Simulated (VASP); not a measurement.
# Re (P6_3/mmc) in VASP: further runs

The runs below take Re through single point, with LDA.

Everything below comes from runs of VASP 6.6.1. Logs are shortened: lines on timing, memory, paths and dates and some standing lists are left out, and cuts for length are marked.

## 1. The cell of the first run

The structure is hexagonal, space group P6_3/mmc (No. 194). Conventional cell: a = 2.760 Å, b = 2.760 Å, c = 4.450 Å, α = 90.00°, β = 90.00°, γ = 120.00°. Re (site symmetry -6m2) has 12 Re at 2.74 to 2.76 Å within 3.6 Å.

## 2. Single point, LDA

Contents of INCAR:

```
PREC = Accurate
ENCUT = 600
EDIFF = 1E-6
ISMEAR = 0
SIGMA = 0.1
LREAL = False
LASPH = True
NELM = 120
ALGO = Normal
ISIF = 2
LWAVE = False
LCHARG = True
GGA = CA
LELF = True
LVHAR = True
NBANDS = 14
GGA_COMPAT = False
```

Contents of KPOINTS:

```
Automatic mesh
0
Gamma
  9 9 4
```

Contents of POSCAR:

```
Re
1.0
    2.7600000000      0.0000000000      0.0000000000
   -1.3800000000      2.3902301000      0.0000000000
    0.0000000000      0.0000000000      4.4500000000
Re
2
Direct
    0.3333333000      0.6666667000      0.2500000000
    0.6666667000      0.3333333000      0.7500000000
```

Potentials or basis: VASP PAW LDA potentials, release 64 (Re).

Started as:

```bash
$ cat potpaw_LDA.64/Re/POTCAR > POTCAR
$ mpirun -np 1 vasp_std > vasp.out
```

OUTCAR:

```text
PREC = Accurate
   ENCUT = 600
   EDIFF = 1E-6
   ISMEAR = 0
   LREAL = False
   LASPH = True
   NELM = 120
   ISIF = 2
   GGA = CA

 ion  position               nearest neighbor table
   1  0.333  0.667  0.250-   2 2.74   2 2.74   2 2.74   2 2.74   2 2.74   2 2.74
   2  0.667  0.333  0.750-   1 2.74   1 2.74   1 2.74   1 2.74   1 2.74   1 2.74

  LATTYP: Found a hexagonal cell.
 ALAT       =     2.7600000000
 C/A-ratio  =     1.6123188406

  Lattice vectors:

 A1 = (   2.7600000000,   0.0000000000,   0.0000000000)
 A2 = (  -1.3800000000,   2.3902301000,   0.0000000000)
 A3 = (   0.0000000000,   0.0000000000,   4.4500000000)

Analysis of symmetry for initial positions (statically):
=====================================================================
 Subroutine PRICEL returns:
 Original cell was already a primitive cell.

 Routine SETGRP: Setting up the symmetry group for a
 hexagonal supercell.

 Subroutine GETGRP returns: Found 24 space group operations
 (whereof 12 operations were pure point group operations)
 out of a pool of 24 trial point group operations.

The static configuration has the point symmetry D_3d.
 The point group associated with its full space group is D_6h.

Analysis of symmetry for dynamics (positions and initial velocities):
=====================================================================
 Subroutine PRICEL returns:
 Original cell was already a primitive cell.

 Routine SETGRP: Setting up the symmetry group for a
 hexagonal supercell.

 Subroutine GETGRP returns: Found 24 space group operations
 (whereof 12 operations were pure point group operations)
 out of a pool of 24 trial point group operations.

The dynamic configuration has the point symmetry D_3d.
 The point group associated with its full space group is D_6h.

 Subroutine INISYM returns: Found 24 space group operations
 (whereof 12 operations are pure point group operations),
 and found     1 'primitive' translations

----------------------------------------------------------------------------------------

                                     Primitive cell

  volume of cell :      29.3568

  direct lattice vectors                    reciprocal lattice vectors
     2.760000000  0.000000000  0.000000000     0.362318841  0.209184881  0.000000000
    -1.380000000  2.390230100  0.000000000     0.000000000  0.418369763  0.000000000
     0.000000000  0.000000000  4.450000000     0.000000000  0.000000000  0.224719101

  length of vectors
     2.760000000  2.759999987  4.450000000     0.418369761  0.418369763  0.224719101

  position of ions in fractional coordinates (direct lattice)
     0.333333300  0.666666700  0.250000000
     0.666666700  0.333333300  0.750000000

  ion indices of the primitive-cell ions
   primitive index   ion index
                 1           1
                 2           2

----------------------------------------------------------------------------------------

 KPOINTS: Automatic mesh

Automatic generation of k-mesh.
 Grid dimensions read from file:
 generate k-points for:    9    9    4

 Generating k-lattice:

  Cartesian coordinates                     Fractional coordinates (reciprocal lattice)
     0.040257649  0.023242765  0.000000000     0.111111111  0.000000000  0.000000000
     0.000000000  0.046485529  0.000000000     0.000000000  0.111111111  0.000000000
     0.000000000  0.000000000  0.056179775     0.000000000  0.000000000  0.250000000

  Length of vectors
     0.046485529  0.046485529  0.056179775

  Shift w.r.t. Gamma in fractional coordinates (k-lattice)
     0.000000000  0.000000000  0.000000000

 Subroutine IBZKPT returns following result:
 ===========================================

 Found     36 irreducible k-points:

 Following reciprocal coordinates:
            Coordinates               Weight
  0.000000  0.000000  0.000000      1.000000
  0.111111  0.000000  0.000000      6.000000
  0.222222  0.000000  0.000000      6.000000
  0.333333 -0.000000  0.000000      6.000000
  0.444444  0.000000  0.000000      6.000000
  0.111111  0.111111  0.000000      6.000000
[... 16 lines left out ...]
  0.333333  0.222222  0.250000     24.000000
  0.333333  0.333333  0.250000      4.000000
 [... further k-points ...]
   k-points           NKPTS =     36   k-points in BZ     NKDIM =     36   number of bands    NBANDS=     14
   number of dos      NEDOS =    301   number of ions     NIONS =      2
   total plane-waves  NPLWV =  20736
   dimension x,y,z NGX =    24 NGY =   24 NGZ =   36
   dimension x,y,z NGXF=    48 NGYF=   48 NGZF=   72
   ions per type =               2
   NGX,Y,Z   is equivalent  to a cutoff of  14.46, 14.46, 13.45 a.u.
   NGXF,Y,Z  is equivalent  to a cutoff of  28.91, 28.91, 26.90 a.u.
 SYSTEM =  unknown system
   PREC   = accura    normal or accurate (medium, high low for compatibility)
   ISTART =      0    job   : 0-new  1-cont  2-samecut
   ICHARG =      2    charge: 1-file 2-atom 10-const
   ISPIN  =      1    spin polarized calculation?
   LNONCOLLINEAR =      F non collinear calculations
   LSORBIT =      F    spin-orbit coupling
   LASPH  =      T    aspherical Exc in radial PAW
   ENCUT  =  600.0 eV  44.10 Ry    6.64 a.u.   5.51  5.51  8.89*2*pi/ulx,y,z
   NELM   =    120;   NELMIN=  2; NELMDL= -5     # of ELM steps
   EDIFF  = 0.1E-05   stopping-criterion for ELM
   LREAL  =      F    real-space projection
   EDIFFG = 0.1E-04   stopping-criterion for IOM
   NSW    =      0    number of steps for IOM
   IBRION =     -1    ionic relax: 0-MD 1-quasi-New 2-CG
   NFREE  =      0    steps in history (QN), initial steepest desc. (CG)
   ISIF   =      2    stress and relaxation
   ISYM   =      2    0-nonsym 1-usesym 2-fastsym
   POTIM  = 0.5000    time-step for ionic-motion
   TEBEG  =    0.0;   TEEND  =   0.0 temperature during run
   PSTRESS=    0.0 pullay stress
   NELECT =      14.0000    total number of electrons
   NUPDOWN=      -1.0000    fix difference up-down
   EMIN   =  10.00;   EMAX   =-10.00  energy-range for DOS
   EFERMI =   0.00;   METHOD = LEGACY
   ISMEAR =     0;   SIGMA  =   0.10  broadening in eV -4-tet -1-fermi 0-gaus
   EFERMI_NEDOS =   21; number of points for ismear=-14 and -15
   IALGO  =     38    algorithm
   IMIX   =      4    mixing-type and parameters
     AMIX     =   0.40;   BMIX     =  1.00
     AMIX_MAG =   1.60;   BMIX_MAG =  1.00
  volume/ion in A,a.u.               =      14.68        99.05
  Fermi-wavevector in a.u.,A,eV,Ry     =   1.279032  2.417019 22.258064  1.635922
  Thomas-Fermi vector in A             =   2.411540
   LORBIT       =      0    0 simple, 1 ext, 2 COOP (PROOUT), +10 PAW based schemes
   GGA     = CA    functional components
   LHFCALC =     F    Hartree Fock is set to
   AEXX    =    0.0000 exact exchange contribution
   IVDW    =     0    specifies the selected vdW correction
   LEPSILON=     F    determine dielectric tensor
   LRPA    =     F    only Hartree local field effects (RPA)
 non-spin polarized calculation
 Gauss-broadening in eV      SIGMA  =   0.10
  energy-cutoff  :      600.00
  volume of cell :       29.36
 maximum number of plane-waves:      1002
 NGX is ok and might be reduce to    24

 number of electron      14.0000000 magnetization

 Free energy of the ion-electron system (eV)
  ---------------------------------------------------
  ext. energy  EPLUGINS =         0.00000000
  ---------------------------------------------------
  free energy    TOTEN  =       -27.51825762 eV

  energy without entropy =      -27.51107030  energy(sigma->0) =      -27.51466396

 E-fermi :   7.8958     XC(G=0): -13.8536

 val. band max:        7.8817668482   @ k =   0.1111   0.1111   0.0000
 cond. band min:       7.9396886760   @ k =   0.3333   0.3333   0.5000
 fundamental gap:      0.0579218278
 Fermi energy:         7.8958442923

 k-point     1 :       0.0000    0.0000    0.0000
  band No.  band energies     occupation
      1      -1.9340      2.00000
      2       1.2537      2.00000
      3       6.2675      2.00000
      4       6.2675      2.00000
      5       6.2918      2.00000
      6       7.1116      2.00000
      7       7.1116      2.00000
      8       8.0308      0.05637
      9       8.0308      0.05637
     10       8.6437      0.00000
     11      11.2410      0.00000
     12      11.2410      0.00000
     13      17.9594      0.00000
     14      22.0843      0.00000

 k-point     2 :       0.1111    0.0000    0.0000
  band No.  band energies     occupation
      1      -1.4351      2.00000
      2       1.7112      2.00000
      3       5.4788      2.00000
      4       6.7237      2.00000
      5       6.7295      2.00000
      6       6.9286      2.00000
      7       7.0198      2.00000
      8       7.5475      2.00000
      9       7.6695      1.99863
     10       7.9523      0.42504
     11      11.4808      0.00000
     12      13.0788      0.00000
     13      17.9127      0.00000
     14      23.1575      0.00000

 k-point     3 :       0.2222    0.0000    0.0000
  band No.  band energies     occupation
      1      -0.1299      2.00000
      2       2.5711      2.00000
      3       4.8424      2.00000
      4       4.9661      2.00000
      5       6.1423      2.00000
      6       6.9493      2.00000
      7       7.3951      2.00000
      8       8.0459      0.03377
      9       8.1007      0.00376
     10       8.7733      0.00000
     11      11.8818      0.00000
     12      15.8687      0.00000
     13      17.5547      0.00000
     14      23.8704      0.00000
[... 324 lines left out ...]
 k-point    23 :       0.3333    0.2222    0.2500
  band No.  band energies     occupation
      1       2.4544      2.00000
      2       3.5147      2.00000
      3       3.6817      2.00000
      4       4.3864      2.00000
      5       5.4831      2.00000
      6       6.4122      2.00000
      7       7.5787      1.99999
      8       9.7801      0.00000
      9      10.6446      0.00000
     10      12.1272      0.00000
     11      14.6004      0.00000
     12      15.8094      0.00000
     13      18.4552      0.00000
     14      18.9785      0.00000

 k-point    24 :       0.3333    0.3333    0.2500
  band No.  band energies     occupation
      1       3.1384      2.00000
      2       3.5766      2.00000
      3       3.5766      2.00000
      4       4.5500      2.00000
      5       5.7394      2.00000
      6       5.7394      2.00000
      7       7.7204      1.98691
      8       9.6987      0.00000
      9      11.1639      0.00000
     10      11.1639      0.00000
     11      15.3297      0.00000
     12      15.3297      0.00000
     13      18.1998      0.00000
     14      21.1582      0.00000

 [... further k-points ...]

------------------------ aborting loop because EDIFF is reached ----------------------------------------

  FORCE on cell =-STRESS in cart. coord.  units (eV):
  Direction    XX          YY          ZZ          XY          YZ          ZX
  --------------------------------------------------------------------------------------
  -------------------------------------------------------------------------------------
  Total       -1.4363971     -1.4363971     -1.4699600      0.0000000     -0.0000000      0.0000000
  in kB      -78.3928220    -78.3928211    -80.2245501      0.0000000     -0.0000000      0.0000000
  external PRESSURE =     -79.0033977 kB  Pullay stress =       0.0000000 kB

 VOLUME and BASIS-vectors are now :
 -----------------------------------------------------------------------------
  energy-cutoff  :      600.00
  volume of cell :       29.36
      direct lattice vectors                 reciprocal lattice vectors
     2.760000000  0.000000000  0.000000000     0.362318841  0.209184881  0.000000000
    -1.380000000  2.390230100  0.000000000     0.000000000  0.418369763  0.000000000
     0.000000000  0.000000000  4.450000000     0.000000000  0.000000000  0.224719101

 POSITION                                       TOTAL-FORCE (eV/Angst)
 -----------------------------------------------------------------------------------
     -0.00000      1.59349      1.11250        -0.000000     -0.000000      0.000000
      1.38000      0.79674      3.33750         0.000000      0.000000      0.000000
 -----------------------------------------------------------------------------------
    total drift:                               -0.000001      0.000000     -0.000002

  FREE ENERGIE OF THE ION-ELECTRON SYSTEM (eV)
  ---------------------------------------------------
  free  energy   TOTEN  =       -27.5182576206 eV

  energy  without entropy=      -27.5110703026  energy(sigma->0) =      -27.51466396
```

Wall time 12 s (1 thread of Intel Xeon 8481C, shared host); peak memory 0.15 GiB.

What came out:

```
Free energy            : -27.5183 eV
Pressure               : -7.9 GPa
Band gap on the k mesh : zero (bands 7 and 8 overlap by 2.90 eV)
```

Caveat: the cell stands under tension; spin-orbit coupling is left out, which moves the levels of the heavy elements.

## 3. Single point, LDA

This run uses another cell than the first one, of 14.33 Å³/atom.

Contents of INCAR:

```
SYSTEM = Re
PREC = Accurate
ENCUT = 600
EDIFF = 1E-6
ISMEAR = 0
SIGMA = 0.1
LREAL = .False.
LASPH = .True.
NELM = 120
ALGO = Normal
ISIF = 2
LWAVE = .False.
LCHARG = .False.
NBANDS = 14
GGA_COMPAT = .False.
```

Contents of KPOINTS:

```
regular mesh
0
Gamma
  18 18 10
  0 0 0
```

Contents of POSCAR:

```
Re
1.0
    2.7375495891      0.0000000000      0.0000000000
   -1.3687747946      2.3707874883      0.0000000000
    0.0000000000      0.0000000000      4.4168137182
Re
2
Direct
    0.3333333333      0.6666666667      0.2500000000
    0.6666666667      0.3333333333      0.7500000000
```

Potentials or basis: VASP PAW LDA potentials, release 64 (Re).

Started as:

```bash
$ cat potpaw_LDA.64/Re/POTCAR > POTCAR
$ mpirun -np 1 vasp_std > vasp.out
```

OUTCAR:

```text
SYSTEM = Re
   PREC = Accurate
   ENCUT = 600
   EDIFF = 1E-6
   ISMEAR = 0
   LREAL = .False.
   LASPH = .True.
   NELM = 120
   ISIF = 2

 ion  position               nearest neighbor table
   1  0.333  0.667  0.250-   2 2.72   2 2.72   2 2.72   2 2.72   2 2.72   2 2.72
   2  0.667  0.333  0.750-   1 2.72   1 2.72   1 2.72   1 2.72   1 2.72   1 2.72

  LATTYP: Found a hexagonal cell.
 ALAT       =     2.7375495891
 C/A-ratio  =     1.6134187069

  Lattice vectors:

 A1 = (   2.7375495891,   0.0000000000,   0.0000000000)
 A2 = (  -1.3687747946,   2.3707874883,   0.0000000000)
 A3 = (   0.0000000000,   0.0000000000,   4.4168137182)

Analysis of symmetry for initial positions (statically):
=====================================================================
 Subroutine PRICEL returns:
 Original cell was already a primitive cell.

 Routine SETGRP: Setting up the symmetry group for a
 hexagonal supercell.

 Subroutine GETGRP returns: Found 24 space group operations
 (whereof 12 operations were pure point group operations)
 out of a pool of 24 trial point group operations.

The static configuration has the point symmetry D_3d.
 The point group associated with its full space group is D_6h.

Analysis of symmetry for dynamics (positions and initial velocities):
[... 179 lines left out ...]
     10       8.9955      0.00000
     11      11.6513      0.00000
     12      11.6513      0.00000
     13      18.5760      0.00000
     14      22.4242      0.00000
[... 377 lines left out ...]
      1       2.4431      2.00000
      2       2.5832      2.00000
      3       2.8644      2.00000
      4       5.9192      2.00000
      5       5.9858      2.00000
      6       6.7770      2.00000
      7       7.5431      2.00000
      8      11.5007      0.00000
      9      12.1146      0.00000
     10      12.4298      0.00000
     11      14.0546      0.00000
     12      16.9204      0.00000
     13      18.7000      0.00000
     14      19.7233      0.00000

 [... further k-points ...]

------------------------ aborting loop because EDIFF is reached ----------------------------------------

  FORCE on cell =-STRESS in cart. coord.  units (eV):
  Direction    XX          YY          ZZ          XY          YZ          ZX
  --------------------------------------------------------------------------------------
  -------------------------------------------------------------------------------------
  Total        0.2990225      0.2990225      0.2667809     -0.0000000      0.0000000      0.0000000
  in kB       16.7128614     16.7128614     14.9108246     -0.0000000      0.0000000      0.0000000
  external PRESSURE =      16.1121825 kB  Pullay stress =       0.0000000 kB

 VOLUME and BASIS-vectors are now :
 -----------------------------------------------------------------------------
  energy-cutoff  :      600.00
  volume of cell :       28.67
      direct lattice vectors                 reciprocal lattice vectors
     2.737549589  0.000000000  0.000000000     0.365290187  0.210900388  0.000000000
    -1.368774795  2.370787488  0.000000000     0.000000000  0.421800775  0.000000000
     0.000000000  0.000000000  4.416813718     0.000000000  0.000000000  0.226407556

 POSITION                                       TOTAL-FORCE (eV/Angst)
 -----------------------------------------------------------------------------------
     -0.00000      1.58052      1.10420        -0.000000      0.000000      0.000000
      1.36877      0.79026      3.31261         0.000000     -0.000000      0.000000
 -----------------------------------------------------------------------------------
    total drift:                               -0.000000      0.000000     -0.000000

  FREE ENERGIE OF THE ION-ELECTRON SYSTEM (eV)
  ---------------------------------------------------
  free  energy   TOTEN  =       -27.5330305130 eV

  energy  without entropy=      -27.5248821911  energy(sigma->0) =      -27.52895635
```

OSZICAR:

```text
N       E                     dE             d eps       ncg     rms          rms(c)
DAV:   1     0.120814039003E+03    0.12081E+03   -0.63362E+03  6812   0.115E+03
DAV:   2    -0.207298802969E+02   -0.14154E+03   -0.12264E+03  9586   0.414E+02
DAV:   3    -0.288422307831E+02   -0.81124E+01   -0.71245E+01 10630   0.129E+02
DAV:   4    -0.289676726324E+02   -0.12544E+00   -0.12486E+00  8948   0.955E+00
DAV:   5    -0.289683701261E+02   -0.69749E-03   -0.69738E-03 10428   0.131E+00    0.447E+01
DAV:   6    -0.278931469225E+02    0.10752E+01   -0.82734E-01 10698   0.148E+01    0.193E+01
DAV:   7    -0.275438646677E+02    0.34928E+00   -0.55597E-01 10730   0.118E+01    0.413E-01
DAV:   8    -0.275341960425E+02    0.96686E-02   -0.51217E-03  9500   0.614E-01    0.153E-01
DAV:   9    -0.275330236415E+02    0.11724E-02   -0.44087E-04  9278   0.197E-01    0.473E-02
DAV:  10    -0.275330313518E+02   -0.77103E-05   -0.47501E-05  9946   0.571E-02    0.225E-02
DAV:  11    -0.275330305130E+02    0.83874E-06   -0.49726E-07  6306   0.105E-02
   1 F= -.27533031E+02 E0= -.27528956E+02  d E =-.814832E-02
```

stdout:

```text
POSCAR found type information on POSCAR Re
 POSCAR found :  1 types and       2 ions
 scaLAPACK will be used
 LDA part: xc-table for (Slater(with rela. corr.)+CA(PZ))
 , standard interpolation
 POSCAR, INCAR and KPOINTS ok, starting setup
 FFT: planning ... GRIDC
 FFT: planning ... GRID_SOFT
 FFT: planning ... GRID
 WAVECAR not read
 entering main loop
```

Wall time 79 s (1 thread of Intel Xeon (Emerald Rapids), shared host); peak memory 0.22 GiB.

What came out:

```yaml
Free_energy: -27.5330 eV
Pressure: 1.6 GPa
Band_gap_on_the_k_mesh: zero (bands 7 and 8 overlap by 3.46 eV)
```

Levels at points of the mesh, in eV from the Fermi level:
```
           k point  band 3  band 4  band 5  band 6  band 7  band 8  band 9  band 10  band 11  band 12
(0.00, 0.00, 0.00)   -1.67   -1.67   -1.65   -0.79   -0.79    0.16    0.16     0.82     3.48     3.48
(0.50, 0.00, 0.00)   -5.42   -2.05   -1.66   -1.39   -0.60    4.11    4.55     4.68     6.33     7.37
(0.00, 0.00, 0.50)   -2.43   -2.43   -1.80   -1.80   -1.80   -1.80    2.64     2.64     2.64     2.64
(0.50, 0.00, 0.50)   -4.25   -4.25    0.39    0.39    1.07    1.07    4.44     4.44     4.99     4.99
```

Caveat: spin-orbit coupling is left out, which moves the levels of the heavy elements.

The gap in the log of VASP goes by the Fermi energy; the results here count the filled bands.